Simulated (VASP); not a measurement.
# SrO (Fm-3m) in VASP: single point with PBE

Aim: the single point of SrO with PBE.

All numbers are computed with VASP 6.6.1; they aren't measurements. Logs are shortened: lines on timing, memory, paths and dates and some standing lists are left out, and cuts for length are marked.

### Step 1. The cell of the first run

The structure is cubic, space group Fm-3m (No. 225). Conventional cell: a = 5.195 Å, b = 5.195 Å, c = 5.195 Å, α = 90.00°, β = 90.00°, γ = 90.00°. Within 3.4 Å of Sr (site symmetry m-3m) lie 6 O at 2.60 Å. O (site symmetry m-3m) has 6 Sr at 2.60 Å within 3.4 Å.

### Step 2. Single point, PBE

Contents of INCAR:

```
  ALGO = Normal
  EDIFF = 1E-6
  ENCUT = 600
  GGA = PE
  GGA_COMPAT = False
  ISIF = 2
  ISMEAR = 0
  LASPH = True
  LCHARG = False
  LREAL = False
  LWAVE = False
  NBANDS = 15
  NELM = 120
  PREC = Accurate
  SIGMA = 0.02
```

Contents of KPOINTS:

```
k-points
0
Gamma
  8 8 8
```

Contents of POSCAR:

```
SrO
1.0
    0.0000000000      2.5975876579      2.5975876579
    2.5975876579      0.0000000000      2.5975876579
    2.5975876579      2.5975876579      0.0000000000
Sr O
1 1
Direct
    0.0000000000      0.0000000000      0.0000000000
    0.5000000000      0.5000000000      0.5000000000
```

Potentials or basis: VASP PAW PBE potentials, release 64 (Sr_sv, O).

Run with:

```bash
$ cat potpaw_PBE.64/Sr_sv/POTCAR potpaw_PBE.64/O/POTCAR > POTCAR
$ mpirun -np 1 vasp_std > vasp.out
```

OUTCAR:

```text
EDIFF = 1E-6
   ENCUT = 600
   GGA = PE
   ISIF = 2
   ISMEAR = 0
   LASPH = True
   LREAL = False
   NELM = 120
   PREC = Accurate

 ion  position               nearest neighbor table
   1  0.000  0.000  0.000-   2 2.60   2 2.60   2 2.60   2 2.60   2 2.60   2 2.60
   2  0.500  0.500  0.500-   1 2.60   1 2.60   1 2.60   1 2.60   1 2.60   1 2.60

  LATTYP: Found a face centered cubic cell.
 ALAT       =     5.1951753158

  Lattice vectors:

 A1 = (   0.0000000000,   2.5975876579,   2.5975876579)
 A2 = (   2.5975876579,   0.0000000000,   2.5975876579)
 A3 = (   2.5975876579,   2.5975876579,   0.0000000000)

Analysis of symmetry for initial positions (statically):
=====================================================================
 Subroutine PRICEL returns:
 Original cell was already a primitive cell.

 Routine SETGRP: Setting up the symmetry group for a
 face centered cubic supercell.

 Subroutine GETGRP returns: Found 48 space group operations
 (whereof 48 operations were pure point group operations)
 out of a pool of 48 trial point group operations.

The static configuration has the point symmetry O_h .

Analysis of symmetry for dynamics (positions and initial velocities):
=====================================================================
 Subroutine PRICEL returns:
 Original cell was already a primitive cell.

 Routine SETGRP: Setting up the symmetry group for a
 face centered cubic supercell.

 Subroutine GETGRP returns: Found 48 space group operations
 (whereof 48 operations were pure point group operations)
 out of a pool of 48 trial point group operations.

The dynamic configuration has the point symmetry O_h .

 Subroutine INISYM returns: Found 48 space group operations
 (whereof 48 operations are pure point group operations),
 and found     1 'primitive' translations

----------------------------------------------------------------------------------------

                                     Primitive cell

  volume of cell :      35.0542

  direct lattice vectors                    reciprocal lattice vectors
     0.000000000  2.597587658  2.597587658    -0.192486286  0.192486286  0.192486286
     2.597587658  0.000000000  2.597587658     0.192486286 -0.192486286  0.192486286
     2.597587658  2.597587658  0.000000000     0.192486286  0.192486286 -0.192486286

  length of vectors
     3.673543695  3.673543695  3.673543695     0.333396027  0.333396027  0.333396027

  position of ions in fractional coordinates (direct lattice)
     0.000000000  0.000000000  0.000000000
     0.500000000  0.500000000  0.500000000

  ion indices of the primitive-cell ions
   primitive index   ion index
                 1           1
                 2           2

----------------------------------------------------------------------------------------

 KPOINTS: k-points

Automatic generation of k-mesh.
 Grid dimensions read from file:
 generate k-points for:    8    8    8

 Generating k-lattice:

  Cartesian coordinates                     Fractional coordinates (reciprocal lattice)
    -0.024060786  0.024060786  0.024060786     0.125000000  0.000000000  0.000000000
     0.024060786 -0.024060786  0.024060786     0.000000000  0.125000000  0.000000000
     0.024060786  0.024060786 -0.024060786     0.000000000  0.000000000  0.125000000

  Length of vectors
     0.041674503  0.041674503  0.041674503

  Shift w.r.t. Gamma in fractional coordinates (k-lattice)
     0.000000000  0.000000000  0.000000000

 Subroutine IBZKPT returns following result:
 ===========================================

 Found     29 irreducible k-points:

 Following reciprocal coordinates:
            Coordinates               Weight
  0.000000  0.000000  0.000000      1.000000
  0.125000  0.000000  0.000000      8.000000
  0.250000  0.000000  0.000000      8.000000
  0.375000  0.000000  0.000000      8.000000
  0.500000  0.000000  0.000000      4.000000
  0.125000  0.125000  0.000000      6.000000
[... 16 lines left out ...]
  0.500000  0.250000  0.125000     48.000000
 -0.375000  0.250000  0.125000     24.000000
 [... further k-points ...]
   k-points           NKPTS =     29   k-points in BZ     NKDIM =     29   number of bands    NBANDS=     15
   number of dos      NEDOS =    301   number of ions     NIONS =      2
   total plane-waves  NPLWV =  27000
   dimension x,y,z NGX =    30 NGY =   30 NGZ =   30
   dimension x,y,z NGXF=    60 NGYF=   60 NGZF=   60
   ions per type =               1   1
   NGX,Y,Z   is equivalent  to a cutoff of  13.58, 13.58, 13.58 a.u.
   NGXF,Y,Z  is equivalent  to a cutoff of  27.15, 27.15, 27.15 a.u.
 SYSTEM =  unknown system
   PREC   = accura    normal or accurate (medium, high low for compatibility)
   ISTART =      0    job   : 0-new  1-cont  2-samecut
   ICHARG =      2    charge: 1-file 2-atom 10-const
   ISPIN  =      1    spin polarized calculation?
   LNONCOLLINEAR =      F non collinear calculations
   LSORBIT =      F    spin-orbit coupling
   LASPH  =      T    aspherical Exc in radial PAW
   ENCUT  =  600.0 eV  44.10 Ry    6.64 a.u.   7.34  7.34  7.34*2*pi/ulx,y,z
   NELM   =    120;   NELMIN=  2; NELMDL= -5     # of ELM steps
   EDIFF  = 0.1E-05   stopping-criterion for ELM
   LREAL  =      F    real-space projection
   EDIFFG = 0.1E-04   stopping-criterion for IOM
   NSW    =      0    number of steps for IOM
   IBRION =     -1    ionic relax: 0-MD 1-quasi-New 2-CG
   NFREE  =      0    steps in history (QN), initial steepest desc. (CG)
   ISIF   =      2    stress and relaxation
   ISYM   =      2    0-nonsym 1-usesym 2-fastsym
   POTIM  = 0.5000    time-step for ionic-motion
   TEBEG  =    0.0;   TEEND  =   0.0 temperature during run
   PSTRESS=    0.0 pullay stress
   NELECT =      16.0000    total number of electrons
   NUPDOWN=      -1.0000    fix difference up-down
   EMIN   =  10.00;   EMAX   =-10.00  energy-range for DOS
   EFERMI =   0.00;   METHOD = LEGACY
   ISMEAR =     0;   SIGMA  =   0.02  broadening in eV -4-tet -1-fermi 0-gaus
   EFERMI_NEDOS =   21; number of points for ismear=-14 and -15
   IALGO  =     38    algorithm
   IMIX   =      4    mixing-type and parameters
     AMIX     =   0.40;   BMIX     =  1.00
     AMIX_MAG =   1.60;   BMIX_MAG =  1.00
  volume/ion in A,a.u.               =      17.53       118.28
  Fermi-wavevector in a.u.,A,eV,Ry     =   1.260476  2.381954 21.616936  1.588800
  Thomas-Fermi vector in A             =   2.393984
   LORBIT       =      0    0 simple, 1 ext, 2 COOP (PROOUT), +10 PAW based schemes
   GGA     = PE    functional components
   LHFCALC =     F    Hartree Fock is set to
   AEXX    =    0.0000 exact exchange contribution
   IVDW    =     0    specifies the selected vdW correction
   LEPSILON=     F    determine dielectric tensor
   LRPA    =     F    only Hartree local field effects (RPA)
 non-spin polarized calculation
 Gauss-broadening in eV      SIGMA  =   0.02
  energy-cutoff  :      600.00
  volume of cell :       35.05
 maximum number of plane-waves:      1211
 NGX is ok and might be reduce to    30

 number of electron      16.0000000 magnetization

 Free energy of the ion-electron system (eV)
  ---------------------------------------------------
  ext. energy  EPLUGINS =         0.00000000
  ---------------------------------------------------
  free energy    TOTEN  =       -12.05629890 eV

  energy without entropy =      -12.05629890  energy(sigma->0) =      -12.05629890

 E-fermi :   1.7270     XC(G=0):  -9.8813

 val. band max:        1.5187787016   @ k =   0.0000   0.0000   0.0000
 cond. band min:       4.8004024825   @ k =   0.5000   0.5000   0.0000
 fundamental gap:      3.2816237809
 Fermi energy:         1.7269940830

 k-point     1 :       0.0000    0.0000    0.0000
  band No.  band energies     occupation
      1     -30.9794      2.00000
      2     -13.5323      2.00000
      3     -12.6477      2.00000
      4     -12.6477      2.00000
      5     -12.6477      2.00000
      6       1.5188      2.00000
      7       1.5188      2.00000
      8       1.5188      2.00000
      9       5.2859      0.00000
     10       7.6613      0.00000
     11       7.6613      0.00000
     12       7.6613      0.00000
     13       9.7599      0.00000
     14       9.7599      0.00000
     15      14.0793      0.00000

 k-point     2 :       0.1250    0.0000    0.0000
  band No.  band energies     occupation
      1     -30.9620      2.00000
      2     -13.9048      2.00000
      3     -12.6591      2.00000
      4     -12.6591      2.00000
      5     -12.3187      2.00000
      6       1.0745      2.00000
      7       1.3329      2.00000
      8       1.3329      2.00000
      9       5.9727      0.00000
     10       7.5139      0.00000
     11       7.9563      0.00000
     12       7.9563      0.00000
     13      10.1464      0.00000
     14      10.1464      0.00000
     15      15.0410      0.00000

 k-point     3 :       0.2500    0.0000    0.0000
  band No.  band energies     occupation
      1     -30.9197      2.00000
      2     -14.4569      2.00000
      3     -12.6862      2.00000
      4     -12.6862      2.00000
      5     -11.8723      2.00000
      6       0.2718      2.00000
      7       0.9300      2.00000
      8       0.9300      2.00000
      9       7.3673      0.00000
     10       7.5546      0.00000
     11       8.7551      0.00000
     12       8.7551      0.00000
     13      11.1161      0.00000
     14      11.1161      0.00000
     15      16.9344      0.00000
[... 343 lines left out ...]
 k-point    23 :       0.5000    0.2500    0.1250
  band No.  band energies     occupation
      1     -30.8550      2.00000
      2     -14.6396      2.00000
      3     -12.9772      2.00000
      4     -12.8058      2.00000
      5     -11.8328      2.00000
      6       0.0150      2.00000
      7       0.6260      2.00000
      8       1.0002      2.00000
      9       7.0147      0.00000
     10       8.5097      0.00000
     11      10.2077      0.00000
     12      10.4178      0.00000
     13      12.3209      0.00000
     14      13.2507      0.00000
     15      15.4475      0.00000

 k-point    24 :      -0.3750    0.2500    0.1250
  band No.  band energies     occupation
      1     -30.8408      2.00000
      2     -14.7032      2.00000
      3     -12.9982      2.00000
      4     -12.8538      2.00000
      5     -11.8033      2.00000
      6      -0.0188      2.00000
      7       0.6838      2.00000
      8       0.7475      2.00000
      9       7.7739      0.00000
     10       8.1286      0.00000
     11      10.5693      0.00000
     12      10.8175      0.00000
     13      12.8257      0.00000
     14      14.1239      0.00000
     15      14.4920      0.00000

 [... further k-points ...]

------------------------ aborting loop because EDIFF is reached ----------------------------------------

  FORCE on cell =-STRESS in cart. coord.  units (eV):
  Direction    XX          YY          ZZ          XY          YZ          ZX
  --------------------------------------------------------------------------------------
  -------------------------------------------------------------------------------------
  Total        0.0904081      0.0904081      0.0904081     -0.0000000     -0.0000000      0.0000000
  in kB        4.1321623      4.1321623      4.1321623     -0.0000000     -0.0000000      0.0000000
  external PRESSURE =       4.1321623 kB  Pullay stress =       0.0000000 kB

 VOLUME and BASIS-vectors are now :
 -----------------------------------------------------------------------------
  energy-cutoff  :      600.00
  volume of cell :       35.05
      direct lattice vectors                 reciprocal lattice vectors
     0.000000000  2.597587658  2.597587658    -0.192486286  0.192486286  0.192486286
     2.597587658  0.000000000  2.597587658     0.192486286 -0.192486286  0.192486286
     2.597587658  2.597587658  0.000000000     0.192486286  0.192486286 -0.192486286

 POSITION                                       TOTAL-FORCE (eV/Angst)
 -----------------------------------------------------------------------------------
      0.00000      0.00000      0.00000         0.000000      0.000000     -0.000000
      2.59759      2.59759      2.59759        -0.000000      0.000000      0.000000
 -----------------------------------------------------------------------------------
    total drift:                                0.000000      0.000000      0.000000

  FREE ENERGIE OF THE ION-ELECTRON SYSTEM (eV)
  ---------------------------------------------------
  free  energy   TOTEN  =       -12.0562989016 eV

  energy  without entropy=      -12.0562989016  energy(sigma->0) =      -12.05629890
```

Wall time 16 s (1 thread of Intel Xeon 8481C, shared host); peak memory 0.18 GiB.

Results:

| Item | Value |
| --- | --- |
| Free energy | -12.0563 eV |
| Pressure | 0.4 GPa |
| Band gap on the k mesh | 3.28 eV (least direct gap 3.39 eV) |

A k mesh can miss the band edges. PBE gaps usually lie below the measured ones, often by a third to a half.
